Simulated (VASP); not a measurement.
Sb3Pt:

```
CELL_PARAMETERS angstrom
0.00000 3.75585 3.75585
3.75585 0.00000 3.75585
3.75585 3.75585 0.00000
ATOMIC_POSITIONS crystal
Sb 0.25000 0.25000 0.25000
Sb 0.75000 0.75000 0.75000
Sb 0.00000 0.00000 0.00000
Pt 0.50000 0.50000 0.50000
```

The cell was generated, and may not be a known phase.

| Item | Value |
| --- | --- |
| Program | VASP 6.6.1 |
| Task | relaxation of cell and atoms |
| Functional | PBE |
| Potentials or basis | VASP PAW PBE potentials, release 64 (Sb, Pt) |
| Cutoff | 500 eV |
| k mesh | 4 × 4 × 4 |
| Occupations | gaussian, width 0.1 eV |
| Spin | no spin polarisation |

At the start: pressure -7.8 GPa; volume 26.49 Å³/atom.

Q: How do energy, volume and symmetry change on relaxing?

A: Over 3 steps the energy falls by 83.7 meV/atom and the volume is 23.45 Å³/atom (-11.5 %); space group Fm-3m (No. 225, to 0.1 Å) before and after.

Step by step:
```tsv
step	energy change (eV)	largest force (eV/Å)	pressure (GPa)	volume (Å³)
1	0.0000	0.0000	-7.78	105.96
2	-0.2053	0.0000	7.01	87.43
3	-0.3347	0.0000	-0.05	93.80
```

Final structure:
```
Sb Pt
1.0
     0.00000    3.60626    3.60626
     3.60626    0.00000    3.60626
     3.60626    3.60626    0.00000
Sb Pt
3 1
Cartesian
  1.8031 1.8031 1.8031
  5.4094 5.4094 5.4094
  0.0000 0.0000 0.0000
  3.6063 3.6063 3.6063
```

Caveat: the k points lie up to 0.38 Å⁻¹ apart in the final cell, too coarse for converged energies and pressures of a metal; an odd number of electrons without spin polarisation forces a metal; a magnetic or distorted state may lie lower.

The PBE cell relaxation behind this (4 atoms in its input) took 73 s (wall time) on one MPI rank of Intel Xeon (Emerald Rapids). The command was `mpirun -np 1 vasp_std > vasp.out`. The host was shared with other jobs, which can slow a run.
